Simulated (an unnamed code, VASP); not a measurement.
Te in VASP and in the unnamed code

```xyz
2
Lattice="0.0000 2.4215 5.7575 2.4142 0.0000 5.7575 2.4142 2.4215 0.0000" Properties=species:S:1:pos:R:3 pbc="T T T"
Te    2.4142    2.4215   10.1664
Te    2.4142    2.4215    1.3486
```

Alike in both runs: functional r2SCAN; k mesh 16 × 16 × 16; occupations gaussian, width 0.1 eV; no spin polarisation.

The unnamed code relaxed the structure, and its values are those at the end. VASP's run is a single point on that final structure, the one shown.

|  | VASP | unnamed code |
| --- | --- | --- |
| version | VASP 6.6.1 | unnamed code |
| potentials or method | VASP PAW PBE potentials, release 64 (Te) | scalar-relativistic, plane waves, PAW |
| plane-wave cutoff (eV) | 520 | 500 |
| valence electrons in the cell | 12 | 32 |

```tsv
	VASP	unnamed code	unnamed code less VASP
gap on the k mesh at the Fermi level (eV)	none	none	-
pressure (GPa)	0.0	0.0	-0.02
rms of the force components (eV/Å)	0.014	0.000	-0.0134
```

VASP's potentials were made for PBE, not for r2SCAN. A gap of «none» marks a metal or a gap that the smearing closes. The functional is the same, so the differences come from potentials, cutoffs and numerics. VASP's potentials hold 12 valence electrons a cell and the unnamed code's 32, so a difference there can come from the potentials and not from the codes.

Spin-orbit coupling is off throughout.
